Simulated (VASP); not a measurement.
Input of a VASP 6.6.1 run:

Contents of INCAR:

```
SYSTEM = Rb2Ge
PREC = Accurate ; ENCUT = 500
EDIFF = 1E-6 ; ISMEAR = 0
SIGMA = 0.2 ; LREAL = .FALSE.
LASPH = .TRUE. ; NELM = 120
ALGO = Normal ; ISIF = 2
LWAVE = .FALSE. ; LCHARG = .FALSE.
GGA = PE ; NBANDS = 23
GGA_COMPAT = .FALSE.
```

File KPOINTS:

```
regular mesh
0
G
  5 5 3
  0 0 0
```

The input POSCAR:

```
Rb2Ge
1.0
    4.2553964204      0.0000000000      0.0000000000
   -2.1276982102      3.6852814032      0.0000000000
    0.0000000000      0.0000000000     10.3575131014
Rb Ge
2 1
Direct
    0.3333333333      0.6666666667      0.4432402446
    0.0000000000      0.0000000000      0.0094274841
    0.3333333333      0.6666666667      0.7662178513
```

Potentials or basis: VASP PAW PBE potentials, release 64 (Rb_sv, Ge_d).

Command:

```console
$ cat potpaw_PBE.64/Rb_sv/POTCAR potpaw_PBE.64/Ge_d/POTCAR > POTCAR
$ mpirun -np 1 vasp_std > vasp.out
```

(1) What does it give for the band gap on the k mesh?

(2) Estimate the pressure.

(3) Estimate the largest force.

Answers

(1) 0.07 eV (least direct gap 0.13 eV).

(2) 0.1 GPa.

(3) 0.069 eV/Å.

Timing: the PBE single point behind this (3 atoms in its input) needed 47 s of wall time on one MPI rank of Intel Xeon 8481C. The host was shared with other jobs, which can slow a run.
